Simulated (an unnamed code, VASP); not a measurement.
**One calculation of YSbPb2O6, two programs**

The input POSCAR:

```
YSbPb2O6
1.0
    5.1127925000     -2.9287610500      0.0037818000
    5.1127925000      2.9287610500      0.0037818000
   -3.2586528600      0.0000000000      9.6526873100
Y Sb Pb O
2 2 4 12
Direct
    0.7470974300      0.2529025700      0.2500000000
    0.2529025700      0.7470974300      0.7500000000
    0.0000000000      0.5000000000      0.0000000000
    0.5000000000      0.0000000000      0.5000000000
    0.3460846900      0.9189156400      0.1273720300
    0.0810843600      0.6539153100      0.3726279700
    0.6539153100      0.0810843600      0.8726279700
    0.9189156400      0.3460846900      0.6273720300
    0.8968085600      0.3046468100      0.0850631200
    0.6953531900      0.1031914400      0.4149368800
    0.1031914400      0.6953531900      0.9149368800
    0.3046468100      0.8968085600      0.5850631200
    0.1125785400      0.1855818900      0.8499734800
    0.8144181100      0.8874214600      0.6500265200
    0.8874214600      0.8144181100      0.1500265200
    0.1855818900      0.1125785400      0.3499734800
    0.3285862600      0.3577802400      0.6155424500
    0.6422197600      0.6714137400      0.8844575500
    0.6714137400      0.6422197600      0.3844575500
    0.3577802400      0.3285862600      0.1155424500
```

Contents of INCAR.step1:

```
  ALGO = Normal
  EDIFF = 1E-5
  ENCUT = 520
  GGA = PE
  ISIF = 2
  ISMEAR = -1
  LASPH = True
  LCHARG = False
  LREAL = Auto
  LUSENCCL = False
  LWAVE = True
  NBANDS = 96
  NELM = 100
  PREC = Accurate
  SIGMA = 0.02
```

File INCAR.step2:

```
  ALGO = Normal
  EDIFF = 1E-6
  ENCUT = 520
  GGA = PE
  HFSCREEN = 0.2079
  ISIF = 2
  ISMEAR = -1
  ISTART = 1
  LASPH = True
  LCHARG = False
  LHFCALC = True
  LREAL = Auto
  LUSENCCL = False
  LWAVE = False
  NBANDS = 96
  NELM = 100
  PREC = Accurate
  PRECFOCK = Fast
  SIGMA = 0.02
```

KPOINTS

```
k-points
0
Gamma
  2 2 2
```

Input for the unnamed code:

```yaml
crystal:
  lattice:
    - [5.1127925, -2.92876105, 0.0037818]
    - [5.1127925, 2.92876105, 0.0037818]
    - [-3.25865286, 0.0, 9.65268731]
  atoms:
    - { symbol: "Y", position: [0.74709743, 0.25290257, 0.25] }
    - { symbol: "Y", position: [0.25290257, 0.74709743, 0.75] }
    - { symbol: Sb, position: [0.0, 0.5, 0.0] }
    - { symbol: Sb, position: [0.5, 0.0, 0.5] }
    - { symbol: Pb, position: [0.34608469, 0.91891564, 0.12737203] }
    - { symbol: Pb, position: [0.08108436, 0.65391531, 0.37262797] }
    - { symbol: Pb, position: [0.65391531, 0.08108436, 0.87262797] }
    - { symbol: Pb, position: [0.91891564, 0.34608469, 0.62737203] }
    - { symbol: O, position: [0.89680856, 0.30464681, 0.08506312] }
    - { symbol: O, position: [0.69535319, 0.10319144, 0.41493688] }
    - { symbol: O, position: [0.10319144, 0.69535319, 0.91493688] }
    - { symbol: O, position: [0.30464681, 0.89680856, 0.58506312] }
    - { symbol: O, position: [0.11257854, 0.18558189, 0.84997348] }
    - { symbol: O, position: [0.81441811, 0.88742146, 0.65002652] }
    - { symbol: O, position: [0.88742146, 0.81441811, 0.15002652] }
    - { symbol: O, position: [0.18558189, 0.11257854, 0.34997348] }
    - { symbol: O, position: [0.32858626, 0.35778024, 0.61554245] }
    - { symbol: O, position: [0.64221976, 0.67141374, 0.88445755] }
    - { symbol: O, position: [0.67141374, 0.64221976, 0.38445755] }
    - { symbol: O, position: [0.35778024, 0.32858626, 0.11554245] }
  symmetry: { tolerance: 0.0003 }
hamiltonian:
  xc: hse06
  pseudopotentials: { kind: paw, paw: { folder: soft_1 } }
basis:
  ecutwfc: 420
magnetization:
  spin_polarized: false
scf:
  occupations: { method: fermi_dirac, width: 0.02 }
kpoints:
  mp_grid: { grid: [2, 2, 2], shift: [0, 0, 0] }
  band_path:
    path:
      - [0.0, 0.0, 0.0]
      - [-0.34133707, 0.34133707, 0.0]
      - [-0.65866293, -0.34133707, 0.0]
      - [-0.5, -0.5, 0.0]
      - [0.0, 0.0, 0.0]
      - [-0.5, -0.5, 0.5]
      - [-0.68792142, -0.31207858, 0.5]
      - [-0.31207858, 0.31207858, 0.5]
      - [0.0, 0.0, 0.5]
      - [0.0, 0.0, 0.0]
      - [-0.5, 0.0, 0.5]
    npoints: 1
output:
  forces: true
  stress: true
  eigenvalues: true
  bader: true
  populations: true
  elf: true
  write_potential: true
  write_density: true
  volumetric_format: npy
  dos:
    e_range: [-12, 8]
    de: 0.05
    projected: { site_lists: { O: [O], Pb: [Pb], Sb: [Sb], "Y": ["Y"] } }
    method: { smearing: { sigma: 0.1, scheme: gaussian } }
```

Alike in both runs: task single point; functional HSE06; k mesh 2 × 2 × 2; occupations fermi-dirac, width 0.02 eV; no spin polarisation.

|  | VASP | unnamed code |
| --- | --- | --- |
| version | VASP 6.6.1 | unnamed code |
| potentials or method | VASP PAW PBE potentials, release 64 (Y_sv, Sb, Pb_d, O) | PAW plane waves |
| plane-wave cutoff (eV) | 520 | 420 |
| valence electrons in the cell | 160 | 180 |

The unnamed code gave:

```
gap on the k mesh at the Fermi level (eV)                     : 3.97
pressure (GPa)                                                : -0.6
traceless stress, the component that is largest in VASP (GPa) : -0.54
rms of the force components (eV/Å)                            : 0.062
```

Question: Which values does VASP return?

Answer: gap on the k mesh at the Fermi level (eV): 3.96; pressure (GPa): -1.0; traceless stress, the component that is largest in VASP (GPa): -0.50; rms of the force components (eV/Å): 0.068.

Atom by atom the forces differ by 0.019 eV/Å (rms over components). VASP's potentials hold 160 valence electrons a cell and the unnamed code's 180, so a difference there can come from the potentials and not from the codes. The unnamed code's warnings: stress exchange threshold loose, stress scf threshold loose.

The k mesh is coarse, so the values compare programs but aren't converged. Neither program's run includes spin-orbit coupling.

Cost of the runs:

- unnamed code: 173 s of wall time on 6 threads of an Intel Xeon Platinum 8488C (Sapphire Rapids), started by `dft run input.yaml --threads 6 --pin off --max-ram 14336MiB --backend cpu --events-out ev --progress --plain --runs-dir out`.

Each time is that of a single run on a shared host, so it is rough. A time includes anything else that the run computed. The unnamed code was a development build. These times show the scale of the cost.
